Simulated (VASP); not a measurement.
# TiP in VASP: single point with PBE

Aim: the single point of TiP with PBE.

Everything below comes from runs of VASP 6.6.1. Logs are shortened: lines on timing, memory, paths and dates and some standing lists are left out, and cuts for length are marked.

### 1 The cell of the first run

The cell holds a sheet with vacuum, 4 atoms: a = 3.254 Å, b = 3.254 Å, c = 20.000 Å, α = 90.00°, β = 90.00°, γ = 120.00°.

The cell was generated, and may not be a known phase.

### 2 Single point, PBE

INCAR reads:

```
SYSTEM = TiP
PREC = Accurate
ENCUT = 400
EDIFF = 1E-6
ISMEAR = 0
SIGMA = 0.1
LREAL = .False.
LASPH = .True.
NELM = 120
ALGO = Normal
ISIF = 2
LWAVE = .False.
LCHARG = .False.
LDIPOL = .True.
IDIPOL = 3
DIPOL = 0.5 0.5 0.500
GGA = PE
NBANDS = 25
GGA_COMPAT = .False.
NELMDL = -8
```

KPOINTS reads:

```
Automatic mesh
0
Gamma
  6 6 1
  0 0 0
```

POSCAR reads:

```
TiP
1.0
    3.2541636900      0.0000000000      0.0000000000
   -1.6270818400      2.8181884000      0.0000000000
    0.0000000000      0.0000000000     20.0000000000
Ti P
2 2
Direct
    0.6666666700      0.3333333300      0.4412639700
    0.3333333300      0.6666666700      0.5587360300
    0.0000000000      0.0000000000      0.3605973700
    0.0000000000      0.0000000000      0.6394026300
```

Potentials or basis: VASP PAW PBE potentials, release 64 (Ti_sv, P).

The run is started by

```console
> cat potpaw_PBE.64/Ti_sv/POTCAR potpaw_PBE.64/P/POTCAR > POTCAR
> mpirun -np 1 vasp_std > vasp.out
```

OUTCAR:

```text
SYSTEM = TiP
   PREC = Accurate
   ENCUT = 400
   EDIFF = 1E-6
   ISMEAR = 0
   LREAL = .False.
   LASPH = .True.
   NELM = 120
   ISIF = 2
   GGA = PE
   NELMDL = -8

 ion  position               nearest neighbor table
   1  0.667  0.333  0.441-   3 2.48   3 2.48   3 2.48
   2  0.333  0.667  0.559-   4 2.48   4 2.48   4 2.48
   3  0.000  0.000  0.361-   1 2.48   1 2.48   1 2.48
   4  0.000  0.000  0.639-   2 2.48   2 2.48   2 2.48

  LATTYP: Found a hexagonal cell.
 ALAT       =     3.2541636900
 C/A-ratio  =     6.1459723312

  Lattice vectors:

 A1 = (   3.2541636900,   0.0000000000,   0.0000000000)
 A2 = (  -1.6270818400,   2.8181884000,   0.0000000000)
 A3 = (   0.0000000000,   0.0000000000,  20.0000000000)

Analysis of symmetry for initial positions (statically):
=====================================================================
 Subroutine PRICEL returns:
 Original cell was already a primitive cell.

 Routine SETGRP: Setting up the symmetry group for a
 hexagonal supercell.

 Subroutine GETGRP returns: Found 12 space group operations
 (whereof 12 operations were pure point group operations)
 out of a pool of 24 trial point group operations.

The static configuration has the point symmetry D_3d.

Analysis of symmetry for dynamics (positions and initial velocities):
=====================================================================
 Subroutine PRICEL returns:
 Original cell was already a primitive cell.

 Routine SETGRP: Setting up the symmetry group for a
 hexagonal supercell.

 Subroutine GETGRP returns: Found 12 space group operations
 (whereof 12 operations were pure point group operations)
 out of a pool of 24 trial point group operations.

The dynamic configuration has the point symmetry D_3d.

 Subroutine INISYM returns: Found 12 space group operations
 (whereof 12 operations are pure point group operations),
 and found     1 'primitive' translations

----------------------------------------------------------------------------------------

                                     Primitive cell

  volume of cell :     183.4169

  direct lattice vectors                    reciprocal lattice vectors
     3.254163690  0.000000000  0.000000000     0.307298617  0.177418940  0.000000000
    -1.627081840  2.818188400  0.000000000     0.000000000  0.354837881  0.000000000
     0.000000000  0.000000000 20.000000000     0.000000000  0.000000000  0.050000000

  length of vectors
     3.254163690  3.254163667 20.000000000     0.354837878  0.354837881  0.050000000

  position of ions in fractional coordinates (direct lattice)
     0.666666670  0.333333330  0.441263970
     0.333333330  0.666666670  0.558736030
     0.000000000  0.000000000  0.360597370
     0.000000000  0.000000000  0.639402630

  ion indices of the primitive-cell ions
   primitive index   ion index
                 1           1
                 2           2
                 3           3
                 4           4

----------------------------------------------------------------------------------------

 KPOINTS: Automatic mesh

Automatic generation of k-mesh.
 Grid dimensions read from file:
 generate k-points for:    6    6    1

 Generating k-lattice:

  Cartesian coordinates                     Fractional coordinates (reciprocal lattice)
     0.051216436  0.029569823  0.000000000     0.166666667  0.000000000  0.000000000
     0.000000000  0.059139647  0.000000000     0.000000000  0.166666667  0.000000000
     0.000000000  0.000000000  0.050000000     0.000000000  0.000000000  1.000000000

  Length of vectors
     0.059139646  0.059139647  0.050000000

  Shift w.r.t. Gamma in fractional coordinates (k-lattice)
     0.000000000  0.000000000  0.000000000

 Subroutine IBZKPT returns following result:
 ===========================================

 Found      7 irreducible k-points:

 Following reciprocal coordinates:
            Coordinates               Weight
  0.000000  0.000000  0.000000      1.000000
  0.166667 -0.000000  0.000000      6.000000
  0.333333 -0.000000  0.000000      6.000000
  0.500000  0.000000  0.000000      3.000000
  0.166667  0.166667  0.000000      6.000000
  0.333333  0.166667  0.000000     12.000000
  0.333333  0.333333  0.000000      2.000000
   k-points           NKPTS =      7   k-points in BZ     NKDIM =      7   number of bands    NBANDS=     25
   number of dos      NEDOS =    301   number of ions     NIONS =      4
   total plane-waves  NPLWV =  80640
   dimension x,y,z NGX =    24 NGY =   24 NGZ =  140
   dimension x,y,z NGXF=    48 NGYF=   48 NGZF=  280
   ions per type =               2   2
   NGX,Y,Z   is equivalent  to a cutoff of  12.26, 12.26, 11.64 a.u.
   NGXF,Y,Z  is equivalent  to a cutoff of  24.52, 24.52, 23.27 a.u.
 SYSTEM =  TiP
   PREC   = accura    normal or accurate (medium, high low for compatibility)
   ISTART =      0    job   : 0-new  1-cont  2-samecut
   ICHARG =      2    charge: 1-file 2-atom 10-const
   ISPIN  =      1    spin polarized calculation?
   LNONCOLLINEAR =      F non collinear calculations
   LSORBIT =      F    spin-orbit coupling
   LASPH  =      T    aspherical Exc in radial PAW
   ENCUT  =  400.0 eV  29.40 Ry    5.42 a.u.   5.31  5.31 32.61*2*pi/ulx,y,z
   NELM   =    120;   NELMIN=  2; NELMDL= -8     # of ELM steps
   EDIFF  = 0.1E-05   stopping-criterion for ELM
   LREAL  =      F    real-space projection
   EDIFFG = 0.1E-04   stopping-criterion for IOM
   NSW    =      0    number of steps for IOM
   IBRION =     -1    ionic relax: 0-MD 1-quasi-New 2-CG
   NFREE  =      0    steps in history (QN), initial steepest desc. (CG)
   ISIF   =      2    stress and relaxation
   ISYM   =      2    0-nonsym 1-usesym 2-fastsym
   POTIM  = 0.5000    time-step for ionic-motion
   TEBEG  =    0.0;   TEEND  =   0.0 temperature during run
   PSTRESS=    0.0 pullay stress
   NELECT =      34.0000    total number of electrons
   NUPDOWN=      -1.0000    fix difference up-down
   EMIN   =  10.00;   EMAX   =-10.00  energy-range for DOS
   EFERMI =   0.00;   METHOD = LEGACY
   ISMEAR =     0;   SIGMA  =   0.10  broadening in eV -4-tet -1-fermi 0-gaus
   EFERMI_NEDOS =   21; number of points for ismear=-14 and -15
   IALGO  =     38    algorithm
   IMIX   =      4    mixing-type and parameters
     AMIX     =   0.40;   BMIX     =  1.00
     AMIX_MAG =   1.60;   BMIX_MAG =  1.00
  volume/ion in A,a.u.               =      45.85       309.44
  Fermi-wavevector in a.u.,A,eV,Ry     =   0.933443  1.763952 11.854982  0.871317
  Thomas-Fermi vector in A             =   2.060146
   LORBIT       =      0    0 simple, 1 ext, 2 COOP (PROOUT), +10 PAW based schemes
   GGA     = PE    functional components
   LHFCALC =     F    Hartree Fock is set to
   AEXX    =    0.0000 exact exchange contribution
   IVDW    =     0    specifies the selected vdW correction
   LEPSILON=     F    determine dielectric tensor
   LRPA    =     F    only Hartree local field effects (RPA)
 non-spin polarized calculation
 Gauss-broadening in eV      SIGMA  =   0.10
  energy-cutoff  :      400.00
  volume of cell :      183.42
 maximum number of plane-waves:      3353
 NGX is ok and might be reduce to    24
   NGX = 11   NGY = 11   NGZ = 65

 dipolmoment           0.000000      0.000000      0.000000 electrons x Angstroem

 number of electron      33.9999992 magnetization

 dipolmoment           0.000000      0.000000     -0.000000 electrons x Angstroem

 Free energy of the ion-electron system (eV)
  ---------------------------------------------------
  ext. energy  EPLUGINS =         0.00000000
  ---------------------------------------------------
  free energy    TOTEN  =       -26.01488908 eV

  energy without entropy =      -25.96186798  energy(sigma->0) =      -25.98837853

 E-fermi :  -0.5478     XC(G=0):  -4.9538

 val. band max:       -0.6688557644   @ k =   0.3333   0.1667   0.0000
 cond. band min:      -0.5378846625   @ k =   0.1667  -0.0000   0.0000
 fundamental gap:      0.1309711019
 Fermi energy:        -0.5477505136

 k-point     1 :       0.0000    0.0000    0.0000
  band No.  band energies     occupation
      1     -57.1410      2.00000
      2     -57.1010      2.00000
      3     -33.4704      2.00000
      4     -33.3404      2.00000
      5     -33.3404      2.00000
      6     -33.2982      2.00000
[... 17 lines left out ...]
     24       3.6994      0.00000
     25       3.6994      0.00000

 k-point     2 :       0.1667   -0.0000    0.0000
  band No.  band energies     occupation
      1     -57.1334      2.00000
      2     -57.0983      2.00000
      3     -33.4581      2.00000
      4     -33.3964      2.00000
      5     -33.3547      2.00000
      6     -33.3377      2.00000
[... 17 lines left out ...]
     24       2.8212      0.00000
     25       3.5248      0.00000

 k-point     3 :       0.3333   -0.0000    0.0000
  band No.  band energies     occupation
      1     -57.1169      2.00000
      2     -57.0939      2.00000
      3     -33.4941      2.00000
      4     -33.4772      2.00000
      5     -33.3821      2.00000
      6     -33.3617      2.00000
[... 17 lines left out ...]
     24       2.8491      0.00000
     25       3.1313      0.00000

 k-point     4 :       0.5000    0.0000    0.0000
  band No.  band energies     occupation
      1     -57.1068      2.00000
      2     -57.0937      2.00000
      3     -33.5399      2.00000
      4     -33.5136      2.00000
      5     -33.3954      2.00000
      6     -33.3346      2.00000
[... 17 lines left out ...]
     24       2.7801      0.00000
     25       2.8008      0.00000

 k-point     5 :       0.1667    0.1667    0.0000
  band No.  band energies     occupation
      1     -57.1214      2.00000
      2     -57.0947      2.00000
      3     -33.4633      2.00000
      4     -33.4536      2.00000
      5     -33.4006      2.00000
      6     -33.3460      2.00000
[... 17 lines left out ...]
     24       2.5218      0.00000
     25       3.0641      0.00000

 k-point     6 :       0.3333    0.1667    0.0000
  band No.  band energies     occupation
      1     -57.1068      2.00000
      2     -57.0935      2.00000
      3     -33.5148      2.00000
      4     -33.4931      2.00000
      5     -33.4232      2.00000
      6     -33.3648      2.00000
[... 17 lines left out ...]
     24       2.5953      0.00000
     25       2.7516      0.00000

 k-point     7 :       0.3333    0.3333    0.0000
  band No.  band energies     occupation
      1     -57.0976      2.00000
      2     -57.0976      2.00000
      3     -33.4916      2.00000
      4     -33.4761      2.00000
      5     -33.4761      2.00000
      6     -33.4097      2.00000
[... 17 lines left out ...]
     24       2.2561      0.00000
     25       3.1864      0.00000

------------------------ aborting loop because EDIFF is reached ----------------------------------------

 vacuum level on the upper side and lower side of the slab       (xc-potential included)        -0.174        -0.174

  FORCE on cell =-STRESS in cart. coord.  units (eV):
  Direction    XX          YY          ZZ          XY          YZ          ZX
  --------------------------------------------------------------------------------------
  -------------------------------------------------------------------------------------
  Total       -1.4098483     -1.4098482     -3.5314469     -0.0000000      0.0000000     -0.0000000
  in kB      -12.3152589    -12.3152587    -30.8477757     -0.0000000      0.0000000     -0.0000000
  external PRESSURE =     -18.4927644 kB  Pullay stress =       0.0000000 kB

 VOLUME and BASIS-vectors are now :
 -----------------------------------------------------------------------------
  energy-cutoff  :      400.00
  volume of cell :      183.42
      direct lattice vectors                 reciprocal lattice vectors
     3.254163690  0.000000000  0.000000000     0.307298617  0.177418940  0.000000000
    -1.627081840  2.818188400  0.000000000     0.000000000  0.354837881  0.000000000
     0.000000000  0.000000000 20.000000000     0.000000000  0.000000000  0.050000000

 POSITION                                       TOTAL-FORCE (eV/Angst)
 -----------------------------------------------------------------------------------
      1.62708      0.93940      8.82528         0.000000     -0.000000     -0.715814
     -0.00000      1.87879     11.17472        -0.000000      0.000000      0.715814
      0.00000      0.00000      7.21195         0.000000     -0.000000      0.903527
      0.00000      0.00000     12.78805         0.000000      0.000000     -0.903527
 -----------------------------------------------------------------------------------
    total drift:                               -0.000000      0.000000     -0.000000

  FREE ENERGIE OF THE ION-ELECTRON SYSTEM (eV)
  ---------------------------------------------------
  free  energy   TOTEN  =       -26.0148890809 eV

  energy  without entropy=      -25.9618679828  energy(sigma->0) =      -25.98837853

 vacuum level on the upper side and lower side of the slab         4.684         4.684
```

Run time: 73 s. Hardware: 1 thread of Intel Xeon 8481C, shared host; peak memory 0.25 GiB.

What came out:

| Property | Result |
| --- | --- |
| Free energy | -26.0149 eV |
| Largest force | 0.904 eV/Å |
| Band gap on the k mesh | zero (bands 17 and 18 overlap by 0.54 eV) |

Forces on the atoms (eV/Å):
```
Ti   0.000  0.000 -0.716
Ti   0.000  0.000  0.716
P    0.000  0.000  0.904
P    0.000  0.000 -0.904
```

Caveat: the k points lie up to 0.37 Å⁻¹ apart, too coarse for converged energies and pressures of a metal.

The gap in the log of VASP goes by the Fermi energy; the results here count the filled bands.